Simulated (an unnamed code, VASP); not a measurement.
This is a calculation of NbCd3 for VASP 6.6.1.

The input INCAR:

```
SYSTEM = NbCd3
  PREC = Accurate
  ENCUT = 520
  EDIFF = 1E-7
  ISMEAR = -1
  SIGMA = 0.05
  LREAL = .False.
  LASPH = .True.
  NELM = 60
  ALGO = Normal
  ISIF = 2
  LWAVE = .False.
  LCHARG = .False.
  GGA = PS
  NBANDS = 32
```

KPOINTS

```
Automatic mesh
0
Gamma
  6 6 6
  0 0 0
```

POSCAR

```
NbCd3
1.0
    4.2704668871      0.0000000000      0.0000000000
    0.0000000000      4.2704668871      0.0000000000
    0.0000000000      0.0000000000      4.2704668871
Cd Nb
3 1
Direct
    0.5000000000      0.5000000000      0.0000000000
    0.5000000000      0.0000000000      0.5000000000
    0.0000000000      0.5000000000      0.5000000000
    0.0000000000      0.0000000000      0.0000000000
```

Potentials or basis: VASP PAW PBE potentials, release 64 (Cd, Nb_sv).

Run with:

```console
$ cat potpaw_PBE.64/Cd/POTCAR potpaw_PBE.64/Nb_sv/POTCAR > POTCAR
$ mpirun -np 1 vasp_std > vasp.out
```

Problem. Set up the same calculation for the unnamed code. Potentials there: unnamed-code PAW.

Solution. As run (the cutoff follows the program's own potentials):

Contents of input.yaml:

```yaml
crystal:
  lattice:
    - [4.2704668871, 0.0, 0.0]
    - [0.0, 4.2704668871, 0.0]
    - [0.0, 0.0, 4.2704668871]
  atoms:
    - { symbol: Cd, position: [0.5, 0.5, 0.0] }
    - { symbol: Cd, position: [0.5, 0.0, 0.5] }
    - { symbol: Cd, position: [0.0, 0.5, 0.5] }
    - { symbol: Nb, position: [0.0, 0.0, 0.0] }
hamiltonian:
  xc: pbesol
  pseudopotentials: { kind: paw }
kpoints:
  mp_grid: { grid: [6, 6, 6] }
scf:
  occupations: { method: fermi_dirac, width: 0.05 }
output:
  forces: true
  stress: true
  eigenvalues: true
```

Potentials or basis: unnamed-code PAW.

Command:

```console
$ dft run input.yaml --threads 1 --pin off --max-ram 3584MiB --backend cpu --events-out ev --progress --plain --runs-dir out
```

Both were run:

|  | VASP | unnamed code | unnamed code less VASP |
| --- | --- | --- | --- |
| gap on the k mesh at the Fermi level (eV) | none | none | - |
| pressure (GPa) | -2.4 | -2.8 | -0.44 |

VASP's potentials were made for PBE, not for PBEsol. A gap of «none» marks a metal or a gap that the smearing closes. VASP's potentials hold 49 valence electrons a cell and the unnamed code's 73, so a difference there can come from the potentials and not from the codes.

Cost of the runs:

|  | VASP | unnamed code |
| --- | --- | --- |
| wall time | not given | 1.8 s |
| run on | 1 core | 2 threads |
| processor | Intel Xeon Platinum 8488C (Sapphire Rapids) | Intel Xeon Platinum 8375C (Ice Lake) |
| launch command | `mpirun -np 1 vasp_std > vasp.out` | `dft run input.yaml --threads 2 --pin off --max-ram 5632MiB --backend cpu --events-out ev --progress --plain --runs-dir out` |

Each run was timed once on a host shared with other jobs, which can slow it. A time includes anything else that the run computed. The unnamed code was a development build.
